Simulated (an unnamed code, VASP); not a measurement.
# Two plane-wave programs on K3H

Contents of INCAR:

```
SYSTEM = K3H
  PREC = Accurate
  ENCUT = 600
  EDIFF = 1E-6
  ISMEAR = 0
  SIGMA = 0.1
  LREAL = .False.
  LASPH = .True.
  NELM = 100
  ALGO = Normal
  ISIF = 3
  LWAVE = .False.
  LCHARG = .False.
  GGA = PE
  IBRION = 2
  NSW = 90
  EDIFFG = -0.04
```

KPOINTS

```
regular mesh
0
Gamma
  6 6 4
  0 0 0
```

POSCAR

```
K3H
1.0
    5.1418126300      0.0000000000      0.0000000000
   -2.5709063100      4.4529403600      0.0000000000
    0.0000000000      0.0000000000      4.5216092600
K H
3 1
Direct
    0.3333333300      0.6666666700      0.5000000000
    0.6666666700      0.3333333300      0.5000000000
    0.0000000000      0.0000000000      0.5000000000
    0.0000000000      0.0000000000      0.0000000000
```

Input for the unnamed code:

```yaml
crystal:
  lattice:
    - [5.14181263, 0.0, 0.0]
    - [-2.57090631, 4.45294036, 0.0]
    - [0.0, 0.0, 4.52160926]
  atoms:
    - { symbol: K, position: [0.33333333, 0.66666667, 0.5] }
    - { symbol: K, position: [0.66666667, 0.33333333, 0.5] }
    - { symbol: K, position: [0.0, 0.0, 0.5] }
    - { symbol: H, position: [0.0, 0.0, 0.0] }
basis:
  ecutwfc: 420
kpoints:
  mp_grid: { grid: [6, 6, 4] }
hamiltonian:
  xc: pbe
scf:
  occupations: { method: gaussian, width: 0.1 }
  lower_state_search: "off"
output:
  forces: true
  stress: true
  eigenvalues: true
relax:
  adjacent_minimum: "off"
  f_tol: 0.04
  max_steps: 70
  cell: { stress_tol: 0.4 }
```

Alike in both runs: task relaxation of cell and atoms; functional PBE; k mesh 6 × 6 × 4; occupations gaussian, width 0.1 eV; no spin polarisation.

|  | VASP | unnamed code |
| --- | --- | --- |
| version | VASP 6.6.1 | unnamed code |
| potentials or method | VASP PAW PBE potentials, release 64 (K_sv, H), cutoff 600 eV | scalar-relativistic, plane waves, PAW |
| valence electrons in the cell | 28 | 28 |

The unnamed code gave:

```
gap on the k mesh at the Fermi level, each at its own relaxed structure (eV) : none
relaxed volume (Å³/atom)                                                     : 65.38
relaxed cell length with the largest relative difference (Å)                 : 8.005
```

What did VASP give for the same quantities?

gap on the k mesh at the Fermi level, each at its own relaxed structure (eV): none; relaxed volume (Å³/atom): 64.03; relaxed cell length with the largest relative difference (Å): 7.924.

A gap of «none» marks a metal or a gap that the smearing closes.

Noted on VASP's run: the volume moved by over 15 %.

Time and hardware:

- unnamed code: 39 s of wall time on 1 thread of an Intel Xeon at 2.7 GHz, started by `dft run input.yaml --threads 1 --pin off --max-ram 2560MiB --backend cpu --events-out ev --progress --plain --runs-dir out`.

Each run was timed once on a shared host, so it is rough. The unnamed code's time covers its whole relaxation, of 15 steps. The unnamed code was a development build. These times show the scale of the cost.
